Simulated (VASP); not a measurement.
**NbFe2N3: single point with PBE**

The system is NbFe2N3.

```xyz
6
Lattice="2.8570 0.0000 0.0000 0.0000 4.0930 3.4209 0.0000 -4.0930 3.4209" Properties=species:S:1:pos:R:3 pbc="T T T"
Nb    1.4285    0.0000    1.5361
Fe    0.0000   -1.7147    3.1583
Fe    0.0000    1.7147    3.1583
N     0.0000    0.0000    3.2526
N     0.0000   -2.4972    4.7066
N     0.0000    2.4972    4.7066
```

```yaml
Program: VASP 6.6.1
Task: single point
Functional: PBE
Potentials_or_basis: VASP PAW PBE potentials, release 64 (Nb_sv, Fe, N)
Cutoff: 520 eV
k_mesh: 6 × 4 × 4
Occupations: gaussian, width 0.1 eV
Spin: no spin polarisation
Dipole_correction: no
Further_INCAR_settings: ALGO = Normal; EDIFF = 1e-07; NBANDS = 31
```

```yaml
Pressure: 1.0 GPa
Largest_force: 0.213 eV/Å
Band_gap_on_the_k_mesh: zero (band 22 reaches 5.09 eV, above the bottom of band 23 at 4.42 eV)
```

Forces on the atoms (eV/Å):
```
Nb   0.000  0.000  0.015
Fe   0.000 -0.194 -0.087
Fe   0.000  0.194 -0.087
N    0.000  0.000  0.023
N    0.000 -0.122  0.068
N    0.000  0.122  0.068
```

Stress tensor (GPa, compression positive):
```
-0.25  0.00  0.00
 0.00  1.61  0.00
 0.00  0.00  1.60
```

Levels at points of the mesh, in eV from the Fermi level:
```tsv
k point	band 19	band 20	band 21	band 22	band 23	band 24	band 25	band 26
(0.00, 0.00, 0.00)	-1.15	-0.75	-0.67	-0.65	-0.35	0.53	0.85	1.70
(0.50, 0.00, 0.00)	-1.04	-0.99	-0.44	0.22	0.90	1.29	1.66	2.04
(0.00, 0.50, 0.00)	-1.13	-0.97	-0.65	-0.17	-0.02	0.74	0.75	0.87
(0.50, 0.50, 0.00)	-0.54	-0.20	0.02	0.06	0.73	1.09	1.44	1.55
(0.00, 0.50, 0.50)	-1.45	-1.43	-1.17	-0.44	-0.32	0.34	1.73	1.77
(0.50, 0.50, 0.50)	-0.44	-0.43	-0.30	0.32	0.63	0.96	1.64	2.12
```

It took 33 s on 1 thread of Intel(R) Xeon(R) 6975P-C (Granite Rapids), with other jobs on the host, peak memory 0.22 GiB.

Caveat: the k points lie up to 0.37 Å⁻¹ apart; the run has no spin polarisation. Spin polarisation is off, so any magnetic state and its effect on volume and gap are missing.
